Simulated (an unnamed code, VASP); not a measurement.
**Ge: VASP beside the unnamed code**

Contents of POSCAR:

```
Ge
1.0
    0.0000000000      2.3249373260      2.3249373260
    2.3249373260      0.0000000000      2.3249373260
    2.3249373260      2.3249373260      0.0000000000
Ge
2
Direct
   -0.1250000000     -0.1250000000     -0.1250000000
    0.1250000000      0.1250000000      0.1250000000
```

Contents of INCAR.step1:

```
SYSTEM = Ge
PREC = Accurate
ENCUT = 520
ISMEAR = -1
SIGMA = 0.08
LREAL = .FALSE.
LASPH = .TRUE.
NELM = 60
NBANDS = 21
GGA = PE
ALGO = Normal
EDIFF = 1E-4
LWAVE = .TRUE.
LCHARG = .FALSE.
```

Contents of INCAR.step2:

```
SYSTEM = Ge
PREC = Accurate
ENCUT = 520
EDIFF = 1E-7
ISMEAR = -1
SIGMA = 0.08
LREAL = .FALSE.
LASPH = .TRUE.
NELM = 60
ALGO = Normal
ISIF = 2
LWAVE = .FALSE.
LCHARG = .FALSE.
METAGGA = R2SCAN
LMIXTAU = .TRUE.
NBANDS = 21
ISTART = 1
```

KPOINTS

```
regular mesh
0
G
  12 12 12
  0 0 0
```

Input for the unnamed code:

```yaml
crystal:
  lattice:
    - [0.0, 2.324937326, 2.324937326]
    - [2.324937326, 0.0, 2.324937326]
    - [2.324937326, 2.324937326, 0.0]
  atoms:
    - { symbol: Ge, position: [-0.125, -0.125, -0.125] }
    - { symbol: Ge, position: [0.125, 0.125, 0.125] }
kpoints:
  mp_grid: { grid: [12, 12, 12] }
scf:
  occupations: { method: fermi_dirac, width: 0.08 }
hamiltonian:
  xc: r2scan
  pseudopotentials: { kind: paw }
output:
  forces: true
  stress: true
  eigenvalues: true
  populations: true
```

Change from the starting cell: volume scaled by 0.55, PAW files.

Alike in both runs: task single point; functional r2SCAN; k mesh 12 × 12 × 12; occupations fermi-dirac, width 0.08 eV; no spin polarisation.

```csv
,VASP,unnamed code
version,VASP 6.6.1,unnamed code
potentials or method,"VASP PAW PBE potentials, release 64 (Ge_d)","PAW with the unnamed code's default frozen-core files, scalar-relativistic"
plane-wave cutoff (eV),520,500
valence electrons in the cell,28,28
```

```csv
,VASP,unnamed code,unnamed code less VASP
pressure (GPa),163.3,161.2,-2.16
```

VASP's potentials were made for PBE, not for r2SCAN. Both programs put the cell under a high pressure, so it lies far from rest at this level.

Noted on VASP's run: the cell as given lies far from equilibrium.

How long it took:

- unnamed code: 3.2 s of wall time on 1 thread of an Intel Xeon Platinum 8375C (Ice Lake), started by `dft run input.yaml --threads 1 --pin off --max-ram 2048MiB --backend cpu --events-out ev --progress --plain --runs-dir out`.

Each run was timed once on a shared host, so it is rough. A run may also have computed things that aren't shown. The unnamed code was a development build. These times show the scale of the cost.
